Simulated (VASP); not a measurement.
# Zn (P6_3/mmc) in VASP: a series of runs, part 2 of 4

VASP 6.6.1.

**3. Electric field gradients, PBE (14.60 Å³/atom)**

This run uses another cell than the first one, of 14.60 Å³/atom.

The input, INCAR:

```
ALGO = Normal
EDIFF = 1E-8
ENCUT = 520
GGA = PE
ISIF = 2
ISMEAR = -1
LASPH = True
LCHARG = False
LEFG = True
LREAL = False
LWAVE = False
NBANDS = 19
NELM = 60
PREC = Accurate
SIGMA = 0.03
```

The input, KPOINTS:

```
k-points
0
Gamma
  18 18 8
```

The input, POSCAR:

```
Zn
1.0
    2.6287828538      0.0000000000      0.0000000000
   -1.3143914269      2.2765927324      0.0000000000
    0.0000000000      0.0000000000      4.8798445072
Zn
2
Direct
    0.3333333333      0.6666666667      0.2500000000
    0.6666666667      0.3333333333      0.7500000000
```

Potentials or basis: VASP PAW PBE potentials, release 64 (Zn).

Launch:

```console
$ cat potpaw_PBE.64/Zn/POTCAR > POTCAR
$ mpirun -np 1 vasp_std > vasp.out
```

OUTCAR:

```text
EDIFF = 1E-8
   ENCUT = 520
   GGA = PE
   ISIF = 2
   ISMEAR = -1
   LASPH = True
   LREAL = False
   NELM = 60
   PREC = Accurate

 ion  position               nearest neighbor table
   1  0.333  0.667  0.250-   2 2.87   2 2.87   2 2.87   2 2.87   2 2.87   2 2.87
   2  0.667  0.333  0.750-   1 2.87   1 2.87   1 2.87   1 2.87   1 2.87   1 2.87

  LATTYP: Found a hexagonal cell.
 ALAT       =     2.6287828538
 C/A-ratio  =     1.8563132745

  Lattice vectors:

 A1 = (   2.6287828538,   0.0000000000,   0.0000000000)
 A2 = (  -1.3143914269,   2.2765927324,   0.0000000000)
 A3 = (   0.0000000000,   0.0000000000,   4.8798445072)

Analysis of symmetry for initial positions (statically):
=====================================================================
 Subroutine PRICEL returns:
 Original cell was already a primitive cell.

 Routine SETGRP: Setting up the symmetry group for a
 hexagonal supercell.

 Subroutine GETGRP returns: Found 24 space group operations
 (whereof 12 operations were pure point group operations)
 out of a pool of 24 trial point group operations.

The static configuration has the point symmetry D_3d.
 The point group associated with its full space group is D_6h.

Analysis of symmetry for dynamics (positions and initial velocities):
=====================================================================
 Subroutine PRICEL returns:
 Original cell was already a primitive cell.

 Routine SETGRP: Setting up the symmetry group for a
 hexagonal supercell.

 Subroutine GETGRP returns: Found 24 space group operations
 (whereof 12 operations were pure point group operations)
 out of a pool of 24 trial point group operations.

The dynamic configuration has the point symmetry D_3d.
 The point group associated with its full space group is D_6h.

 Subroutine INISYM returns: Found 24 space group operations
 (whereof 12 operations are pure point group operations),
 and found     1 'primitive' translations

----------------------------------------------------------------------------------------

                                     Primitive cell

  volume of cell :      29.2042

  direct lattice vectors                    reciprocal lattice vectors
     2.628782854  0.000000000  0.000000000     0.380404185  0.219626459  0.000000000
    -1.314391427  2.276592732  0.000000000     0.000000000  0.439252918  0.000000000
     0.000000000  0.000000000  4.879844507     0.000000000  0.000000000  0.204924562

  length of vectors
     2.628782854  2.628782854  4.879844507     0.439252918  0.439252918  0.204924562

  position of ions in fractional coordinates (direct lattice)
     0.333333333  0.666666667  0.250000000
     0.666666667  0.333333333  0.750000000

  ion indices of the primitive-cell ions
   primitive index   ion index
                 1           1
                 2           2

----------------------------------------------------------------------------------------

 KPOINTS: k-points

Automatic generation of k-mesh.
 Grid dimensions read from file:
[... 61 lines left out ...]
   LSORBIT =      F    spin-orbit coupling
   LASPH  =      T    aspherical Exc in radial PAW
   ENCUT  =  520.0 eV  38.22 Ry    6.18 a.u.   4.89  4.89  9.07*2*pi/ulx,y,z
   NELM   =     60;   NELMIN=  2; NELMDL= -5     # of ELM steps
   EDIFF  = 0.1E-07   stopping-criterion for ELM
   LREAL  =      F    real-space projection
   EDIFFG = 0.1E-06   stopping-criterion for IOM
   NSW    =      0    number of steps for IOM
   IBRION =     -1    ionic relax: 0-MD 1-quasi-New 2-CG
   NFREE  =      0    steps in history (QN), initial steepest desc. (CG)
   ISIF   =      2    stress and relaxation
   ISYM   =      2    0-nonsym 1-usesym 2-fastsym
   POTIM  = 0.5000    time-step for ionic-motion
   TEBEG  =    0.0;   TEEND  =   0.0 temperature during run
   PSTRESS=    0.0 pullay stress
   NELECT =      24.0000    total number of electrons
   NUPDOWN=      -1.0000    fix difference up-down
   EMIN   =  10.00;   EMAX   =-10.00  energy-range for DOS
   EFERMI =   0.00;   METHOD = LEGACY
   ISMEAR =    -1;   SIGMA  =   0.03  broadening in eV -4-tet -1-fermi 0-gaus
   EFERMI_NEDOS =   21; number of points for ismear=-14 and -15
   IALGO  =     38    algorithm
   IMIX   =      4    mixing-type and parameters
     AMIX     =   0.40;   BMIX     =  1.00
     AMIX_MAG =   1.60;   BMIX_MAG =  1.00
  volume/ion in A,a.u.               =      14.60        98.54
  Fermi-wavevector in a.u.,A,eV,Ry     =   1.533427  2.897758 31.992735  2.351400
  Thomas-Fermi vector in A             =   2.640496
   LORBIT       =      0    0 simple, 1 ext, 2 COOP (PROOUT), +10 PAW based schemes
   GGA     = PE    functional components
[... 5 lines left out ...]
 non-spin polarized calculation
  energy-cutoff  :      520.00
  volume of cell :       29.20
 maximum number of plane-waves:       807
 NGX is ok and might be reduce to    20

 number of electron      24.0000032 magnetization

 Free energy of the ion-electron system (eV)
  ---------------------------------------------------
  ext. energy  EPLUGINS =         0.00000000
  ---------------------------------------------------
  free energy    TOTEN  =        -2.20357803 eV

  energy without entropy =       -2.20213855  energy(sigma->0) =       -2.20285829

 E-fermi :   3.5670     XC(G=0): -11.7666

 val. band max:        3.5529636003   @ k =   0.3333   0.2222   0.2500
 cond. band min:       3.6203366403   @ k =   0.5000   0.0000   0.5000
 fundamental gap:      0.0673730400
 Fermi energy:         3.5670244396

 k-point     1 :       0.0000    0.0000    0.0000
  band No.  band energies     occupation
      1      -7.3226      2.00000
      2      -5.3920      2.00000
      3      -4.6330      2.00000
      4      -4.3862      2.00000
      5      -4.3862      2.00000
      6      -4.3319      2.00000
[... 505 lines left out ...]
      6      -4.2364      2.00000
[... 11 lines left out ...]
     18      16.8213      0.00000
     19      18.0541      0.00000

 [... further k-points ...]
[... 5 lines left out ...]
  --------------------------------------------------------------------------------------
  -------------------------------------------------------------------------------------
  Total        0.6012926      0.6012926      0.5991675      0.0000000      0.0000000      0.0000000
  in kB       32.9875757     32.9875757     32.8709877      0.0000000      0.0000000      0.0000000
  external PRESSURE =      32.9487130 kB  Pullay stress =       0.0000000 kB

 VOLUME and BASIS-vectors are now :
 -----------------------------------------------------------------------------
  energy-cutoff  :      520.00
  volume of cell :       29.20
      direct lattice vectors                 reciprocal lattice vectors
     2.628782854  0.000000000  0.000000000     0.380404185  0.219626459  0.000000000
    -1.314391427  2.276592732  0.000000000     0.000000000  0.439252918  0.000000000
     0.000000000  0.000000000  4.879844507     0.000000000  0.000000000  0.204924562

 POSITION                                       TOTAL-FORCE (eV/Angst)
 -----------------------------------------------------------------------------------
     -0.00000      1.51773      1.21996        -0.000000     -0.000000      0.000000
      1.31439      0.75886      3.65988         0.000000      0.000000      0.000000
 -----------------------------------------------------------------------------------
    total drift:                               -0.000000      0.000000      0.000000

  FREE ENERGIE OF THE ION-ELECTRON SYSTEM (eV)
  ---------------------------------------------------
  free  energy   TOTEN  =        -2.2035780342 eV

  energy  without entropy=       -2.2021385536  energy(sigma->0) =       -2.20285829

 Electric field gradients (V/A^2)
---------------------------------------------------------------------
 ion       V_xx      V_yy      V_zz      V_xy      V_xz      V_yz
---------------------------------------------------------------------
   1     -18.959   -18.957    37.916     0.002     0.000    -0.000
   2     -18.959   -18.957    37.916     0.002    -0.000     0.000
---------------------------------------------------------------------

 Electric field gradients after diagonalization (V/A^2)
 (convention: |V_zz| > |V_xx| > |V_yy|)
----------------------------------------------------------------------
 ion       V_xx      V_yy      V_zz     asymmetry (V_yy - V_xx)/ V_zz
----------------------------------------------------------------------
   1     -18.960   -18.956    37.916       0.000
   2     -18.960   -18.956    37.916       0.000
----------------------------------------------------------------------

           NMR quadrupolar parameters

 Cq : quadrupolar parameter    Cq=e*Q*V_zz/h
 eta: asymmetry parameters     (V_yy - V_xx)/ V_zz
 Q  : nuclear electric quadrupole moment in mb (millibarn)
----------------------------------------------------------------------
 ion       Cq(MHz)       eta       Q (mb)
----------------------------------------------------------------------
   1       0.092       0.000       1.000
   2       0.092       0.000       1.000
----------------------------------------------------------------------
```

stdout:

```text
POSCAR found type information on POSCAR Zn
 POSCAR found :  1 types and       2 ions
 scaLAPACK will be used
 LDA part: xc-table for (Slater+PW92), standard interpolation
 POSCAR, INCAR and KPOINTS ok, starting setup
 FFT: planning ... GRIDC
 FFT: planning ... GRID_SOFT
 FFT: planning ... GRID
 WAVECAR not read
 entering main loop
ion   1

ion   2
```

Wall time 82 s (1 thread of Intel Xeon Platinum 8259CL at 2.50GHz (Skylake/Cascade Lake), shared host); peak memory 0.2 GiB.

Results:

```yaml
Free_energy: -2.2036 eV
Pressure: 3.3 GPa
Band_gap_on_the_k_mesh: zero (bands 12 and 13 overlap by 4.66 eV)
Largest_electric_field_gradient_by_atom: Zn +37.9 V/Å²
```

Electric field gradients, principal values (V/Å²):
| atom | least | middle | greatest (by size) |
| --- | --- | --- | --- |
| 1 Zn | -18.956 | -18.960 | 37.916 |
| 2 Zn | -18.956 | -18.960 | 37.916 |

Caveat: the cell stands under pressure; without QUAD_EFG the Cq values of the log hold for a quadrupole moment of 1 mb, not for the nuclei.

(Part 2 of 4 ends here.)

The gap in the log of VASP goes by the Fermi energy; the results here count the filled bands.